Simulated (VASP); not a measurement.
# GaN (Imm2) in VASP: notebook

GaN is run at these levels: r2SCAN; tasks: single point.

Program: VASP 6.6.1. These are calculated values, not measurements. Logs are shortened: lines on timing, memory, paths and dates and some standing lists are left out, and cuts for length are marked.

## 1. The cell of the first run

Symmetry: Imm2, No. 44, orthorhombic system. Conventional cell: a = 2.948 Å, b = 3.426 Å, c = 4.507 Å, α = 90.00°, β = 90.00°, γ = 90.00°. Within 2.5 Å of Ga (site symmetry mm2) lie 4 N at 1.86 to 2.05 Å. N (site symmetry mm2) has 4 Ga at 1.86 to 2.05 Å within 2.5 Å.

## 2. Single point, r2SCAN (strain -0.1500 x Voigt [0, 0, 0, 0, 0, 1])

Contents of POSCAR:

```
GaN
1.0
   -0.1690125456      2.2535006075      2.2535006075
    2.2535006075     -0.1690125456      2.2535006075
    2.0844880619      2.0844880619      0.0000000000
Ga N
1 1
Direct
    0.0000000000      0.0000000000      0.0000000000
    0.7500000000      0.7500000000      0.7500000000
```

Contents of INCAR.step1:

```
  PREC = Accurate
  ENCUT = 520
  ISMEAR = 0
  SIGMA = 0.05
  LREAL = F
  LASPH = T
  NELM = 100
  NBANDS = 16
  GGA = PE
  ALGO = Normal
  EDIFF = 1E-4
  LWAVE = T
  LCHARG = F
```

Contents of INCAR.step2:

```
  PREC = Accurate
  ENCUT = 520
  EDIFF = 1E-6
  ISMEAR = 0
  SIGMA = 0.05
  LREAL = F
  LASPH = T
  NELM = 100
  ALGO = Normal
  ISIF = 2
  LWAVE = F
  LCHARG = T
  METAGGA = R2SCAN
  LMIXTAU = T
  LELF = T
  LVHAR = T
  NBANDS = 16
  ISTART = 1
```

Contents of KPOINTS:

```
Automatic mesh
0
Gamma
  10 10 10
```

Potentials or basis: VASP PAW PBE potentials, release 64 (Ga_d, N).

Started as:

```
> cat potpaw_PBE.64/Ga_d/POTCAR potpaw_PBE.64/N/POTCAR > POTCAR
> cp INCAR.step1 INCAR
> mpirun -np 1 vasp_std > vasp.out
> cp INCAR.step2 INCAR
> mpirun -np 1 vasp_std > vasp.out
```

OUTCAR:

```text
PREC = Accurate
   ENCUT = 520
   EDIFF = 1E-6
   ISMEAR = 0
   LREAL = F
   LASPH = T
   NELM = 100
   ISIF = 2
   METAGGA = R2SCAN
   ISTART = 1

 ion  position               nearest neighbor table
   1  0.000  0.000  0.000-   2 1.86   2 1.86   2 2.05   2 2.05
   2  0.750  0.750  0.750-   1 1.86   1 1.86   1 2.05   1 2.05

  LATTYP: Found a body centered orthorhombic cell.
 ALAT       =     2.9479112877
 B/A-ratio  =     1.1621621622
 C/A-ratio  =     1.5288795269

  Lattice vectors:

 A1 = (   0.1690125456,  -2.2535006075,  -2.2535006075)
 A2 = (  -0.1690125456,   2.2535006075,  -2.2535006075)
 A3 = (   2.2535006075,  -0.1690125456,   2.2535006075)

Analysis of symmetry for initial positions (statically):
=====================================================================
 Subroutine PRICEL returns:
 Original cell was already a primitive cell.

 Routine SETGRP: Setting up the symmetry group for a
 body centered orthorhombic supercell.

 Subroutine GETGRP returns: Found  4 space group operations
 (whereof  4 operations were pure point group operations)
 out of a pool of  8 trial point group operations.

The static configuration has the point symmetry C_2v.

Analysis of symmetry for dynamics (positions and initial velocities):
=====================================================================
 Subroutine PRICEL returns:
 Original cell was already a primitive cell.

 Routine SETGRP: Setting up the symmetry group for a
 body centered orthorhombic supercell.

 Subroutine GETGRP returns: Found  4 space group operations
 (whereof  4 operations were pure point group operations)
 out of a pool of  8 trial point group operations.

The dynamic configuration has the point symmetry C_2v.

 Subroutine INISYM returns: Found  4 space group operations
 (whereof  4 operations are pure point group operations),
 and found     1 'primitive' translations

----------------------------------------------------------------------------------------

                                     Primitive cell

  volume of cell :      22.7590

  direct lattice vectors                    reciprocal lattice vectors
    -0.169012546  2.253500607  2.253500607    -0.206397228  0.206397228  0.221877020
     2.253500607 -0.169012546  2.253500607     0.206397228 -0.206397228  0.221877020
     2.084488062  2.084488062  0.000000000     0.239867049  0.239867049 -0.221877020
[... 76 lines left out ...]
   ISTART =      1    job   : 0-new  1-cont  2-samecut
   ICHARG =      0    charge: 1-file 2-atom 10-const
   ISPIN  =      1    spin polarized calculation?
   LNONCOLLINEAR =      F non collinear calculations
   LSORBIT =      F    spin-orbit coupling
   LASPH  =      T    aspherical Exc in radial PAW
   ENCUT  =  520.0 eV  38.22 Ry    6.18 a.u.   5.93  5.93  5.48*2*pi/ulx,y,z
   NELM   =    100;   NELMIN=  2; NELMDL=  0     # of ELM steps
   EDIFF  = 0.1E-05   stopping-criterion for ELM
   LREAL  =      F    real-space projection
   EDIFFG = 0.1E-04   stopping-criterion for IOM
   NSW    =      0    number of steps for IOM
   IBRION =     -1    ionic relax: 0-MD 1-quasi-New 2-CG
   NFREE  =      0    steps in history (QN), initial steepest desc. (CG)
   ISIF   =      2    stress and relaxation
   ISYM   =      2    0-nonsym 1-usesym 2-fastsym
   POTIM  = 0.5000    time-step for ionic-motion
   TEBEG  =    0.0;   TEEND  =   0.0 temperature during run
   PSTRESS=    0.0 pullay stress
   NELECT =      18.0000    total number of electrons
   NUPDOWN=      -1.0000    fix difference up-down
   EMIN   =  10.00;   EMAX   =-10.00  energy-range for DOS
   EFERMI =   0.00;   METHOD = LEGACY
   ISMEAR =     0;   SIGMA  =   0.05  broadening in eV -4-tet -1-fermi 0-gaus
   EFERMI_NEDOS =   21; number of points for ismear=-14 and -15
   IALGO  =     38    algorithm
   IMIX   =      4    mixing-type and parameters
     AMIX     =   0.40;   BMIX     =  1.00
     AMIX_MAG =   1.60;   BMIX_MAG =  1.00
  volume/ion in A,a.u.               =      11.38        76.79
  Fermi-wavevector in a.u.,A,eV,Ry     =   1.513961  2.860971 31.185599  2.292077
  Thomas-Fermi vector in A             =   2.623682
   LORBIT       =      0    0 simple, 1 ext, 2 COOP (PROOUT), +10 PAW based schemes
   METAGGA = R2SCAN    functional components
   LHFCALC =     F    Hartree Fock is set to
   AEXX    =    0.0000 exact exchange contribution
   IVDW    =     0    specifies the selected vdW correction
   LEPSILON=     F    determine dielectric tensor
   LRPA    =     F    only Hartree local field effects (RPA)
 non-spin polarized calculation
 Gauss-broadening in eV      SIGMA  =   0.05
  energy-cutoff  :      520.00
  volume of cell :       22.76
 maximum number of plane-waves:       632
   NGX = 11   NGY = 11   NGZ = 11

 number of electron      18.0000012 magnetization

 Free energy of the ion-electron system (eV)
  ---------------------------------------------------
  ext. energy  EPLUGINS =         0.00000000
  ---------------------------------------------------
  free energy    TOTEN  =       -21.56949669 eV

  energy without entropy =      -21.56949669  energy(sigma->0) =      -21.56949669

 E-fermi :   5.6619     XC(G=0): -12.6583

 val. band max:        5.4554513817   @ k =   0.0000   0.0000   0.0000
 cond. band min:       6.8340695158   @ k =   0.0000   0.0000   0.0000
 fundamental gap:      1.3786181341
 Fermi energy:         5.6619471580

 k-point     1 :       0.0000    0.0000    0.0000
  band No.  band energies     occupation
      1     -11.8066      2.00000
      2      -8.8122      2.00000
      3      -8.7960      2.00000
      4      -8.7855      2.00000
      5      -8.4384      2.00000
      6      -8.4301      2.00000
[... 433 lines left out ...]
      3      -8.6275      2.00000
      4      -8.5027      2.00000
      5      -8.3716      2.00000
      6      -7.6377      2.00000
[... 8 lines left out ...]
     15      28.5177      0.00000
     16      29.1389      0.00000

 [... further k-points ...]
[... 5 lines left out ...]
  --------------------------------------------------------------------------------------
  -------------------------------------------------------------------------------------
  Total        0.9522756      0.9522756      0.5813626      4.3665034      0.0000000      0.0000000
  in kB       67.0378402     67.0378402     40.9264854    307.3910034      0.0000000      0.0000000
  external PRESSURE =      58.3340553 kB  Pullay stress =       0.0000000 kB

 VOLUME and BASIS-vectors are now :
 -----------------------------------------------------------------------------
  energy-cutoff  :      520.00
  volume of cell :       22.76
      direct lattice vectors                 reciprocal lattice vectors
    -0.169012546  2.253500607  2.253500607    -0.206397228  0.206397228  0.221877020
     2.253500607 -0.169012546  2.253500607     0.206397228 -0.206397228  0.221877020
     2.084488062  2.084488062  0.000000000     0.239867049  0.239867049 -0.221877020

 POSITION                                       TOTAL-FORCE (eV/Angst)
 -----------------------------------------------------------------------------------
      0.00000      0.00000      0.00000        -0.000000     -0.000000      1.385112
      3.12673      3.12673      3.38025         0.000000      0.000000     -1.385112
 -----------------------------------------------------------------------------------
    total drift:                               -0.000055     -0.000055     -0.008391

  FREE ENERGIE OF THE ION-ELECTRON SYSTEM (eV)
  ---------------------------------------------------
  free  energy   TOTEN  =       -21.5694966889 eV

  energy  without entropy=      -21.5694966889  energy(sigma->0) =      -21.56949669
```

OUTCAR.step1:

```text
PREC = Accurate
   ENCUT = 520
   ISMEAR = 0
   LREAL = F
   LASPH = T
[... 678 lines left out ...]
 -----------------------------------------------------------------------------------
      0.00000      0.00000      0.00000        -0.000000     -0.000000      1.382284
      3.12673      3.12673      3.38025         0.000000      0.000000     -1.382284
 -----------------------------------------------------------------------------------
    total drift:                               -0.000002     -0.000002      0.002106

  FREE ENERGIE OF THE ION-ELECTRON SYSTEM (eV)
  ---------------------------------------------------
  free  energy   TOTEN  =       -11.8241899876 eV

  energy  without entropy=      -11.8241899876  energy(sigma->0) =      -11.82418999
```

It took 3.7 min on 1 thread of Intel Xeon Platinum 8375C at 2.90GHz (Ice Lake), shared host; peak memory 0.19 GiB.

What came out:

```
Free energy            : -21.5695 eV
Pressure               : 5.8 GPa
Largest force          : 1.385 eV/Å
Band gap on the k mesh : 1.38 eV, direct
```

Forces in eV/Å, atoms in the order of the input:
```
Ga   0.000  0.000  1.385
N    0.000  0.000 -1.385
```

Levels at points of the mesh, in eV from the valence-band top:
| k point | band 7 | band 8 | band 9 | band 10 | band 11 | band 12 |
| --- | --- | --- | --- | --- | --- | --- |
| (0.00, 0.00, 0.00) | -0.64 | -0.50 | 0.00 | 1.38 | 8.90 | 11.26 |
| (0.50, 0.00, 0.00) | -7.67 | -1.14 | -0.86 | 5.20 | 8.55 | 11.10 |
| (0.50, 0.50, 0.00) | -6.63 | -4.04 | -2.15 | 2.73 | 7.94 | 12.20 |
| (0.00, 0.00, 0.50) | -7.43 | -1.73 | -1.65 | 4.15 | 9.04 | 9.40 |
| (0.50, 0.00, 0.50) | -6.60 | -3.16 | -3.09 | 3.43 | 6.89 | 11.55 |

Caveat: the cell differs from its parent crystal (strain -0.1500 x Voigt [0, 0, 0, 0, 0, 1]); the PAW data sets were made with another functional, which shifts forces and pressure a little.

## 3. Single point, r2SCAN (strain +0.1125 x Voigt [0, 0, 0, 0, 0, 1])

Contents of POSCAR:

```
GaN
1.0
    0.1267594092      2.2535006075      2.2535006075
    2.2535006075      0.1267594092      2.2535006075
    2.3802600167      2.3802600167      0.0000000000
Ga N
1 1
Direct
    0.0000000000      0.0000000000      0.0000000000
    0.7500000000      0.7500000000      0.7500000000
```

Contents of INCAR.step1:

```
PREC     = Accurate       # precision mode
ENCUT    = 520            # plane-wave cutoff, eV
ISMEAR   = 0              # smearing method
SIGMA    = 0.05           # smearing width, eV
LREAL    = False          # projectors in reciprocal space
LASPH    = True           # aspherical terms in the spheres
NELM     = 80             # most SCF steps
NBANDS   = 16             # bands
GGA      = PE             # functional
ALGO     = Normal         # electronic algorithm
EDIFF    = 1E-4           # SCF threshold, eV
LWAVE    = True           # write WAVECAR
LCHARG   = False          # write CHGCAR
```

Contents of INCAR.step2:

```
PREC     = Accurate       # precision mode
ENCUT    = 520            # plane-wave cutoff, eV
EDIFF    = 1E-6           # SCF threshold, eV
ISMEAR   = 0              # smearing method
SIGMA    = 0.05           # smearing width, eV
LREAL    = False          # projectors in reciprocal space
LASPH    = True           # aspherical terms in the spheres
NELM     = 80             # most SCF steps
ALGO     = Normal         # electronic algorithm
ISIF     = 2              # what is computed and relaxed
LWAVE    = False          # write WAVECAR
LCHARG   = True           # write CHGCAR
METAGGA  = R2SCAN         # meta-GGA
LMIXTAU  = True         
LELF     = True           # ELF
LVHAR    = True         
NBANDS   = 16             # bands
ISTART   = 1
```

Contents of KPOINTS:

```
regular mesh
0
Gamma
  10 10 10
```

Potentials or basis: VASP PAW PBE potentials, release 64 (Ga_d, N).

Started as:

```
> cat potpaw_PBE.64/Ga_d/POTCAR potpaw_PBE.64/N/POTCAR > POTCAR
> cp INCAR.step1 INCAR
> mpirun -np 1 vasp_std > vasp.out
> cp INCAR.step2 INCAR
> mpirun -np 1 vasp_std > vasp.out
```

Run time: 5.2 min. Hardware: 1 thread of Intel Xeon Platinum 8375C at 2.90GHz (Ice Lake), shared host; peak memory 0.19 GiB.

The run converged. Its results:

```yaml
Free_energy: -21.7146 eV
Pressure: 3.1 GPa
Largest_force: 1.004 eV/Å
Band_gap_on_the_k_mesh: 1.64 eV, direct
```

Forces in eV/Å, atoms in the order of the input:
```
Ga   0.000  0.000 -1.004
N    0.000  0.000  1.004
```

Stress tensor (GPa, compression positive):
```
  3.66 -22.78   0.00
-22.78   3.66   0.00
  0.00   0.00   2.12
```

Levels at points of the mesh, in eV from the valence-band top:
| k point | band 6 | band 7 | band 8 | band 9 | band 10 | band 11 | band 12 | band 13 |
| --- | --- | --- | --- | --- | --- | --- | --- | --- |
| (0.00, 0.00, 0.00) | -13.76 | -0.47 | -0.34 | 0.00 | 1.64 | 9.42 | 11.10 | 12.27 |
| (0.50, 0.00, 0.00) | -12.40 | -7.34 | -1.52 | -1.49 | 4.41 | 9.21 | 9.77 | 10.97 |
| (0.50, 0.50, 0.00) | -12.28 | -6.50 | -3.72 | -2.31 | 3.10 | 7.62 | 12.31 | 14.13 |
| (0.00, 0.00, 0.50) | -12.81 | -7.52 | -1.07 | -0.90 | 5.27 | 8.80 | 11.01 | 11.99 |
| (0.50, 0.00, 0.50) | -12.19 | -6.49 | -3.05 | -3.01 | 3.52 | 6.99 | 11.90 | 14.59 |

Caveat: the cell differs from its parent crystal (strain +0.1125 x Voigt [0, 0, 0, 0, 0, 1]); the PAW data sets were made with another functional, which shifts forces and pressure a little.
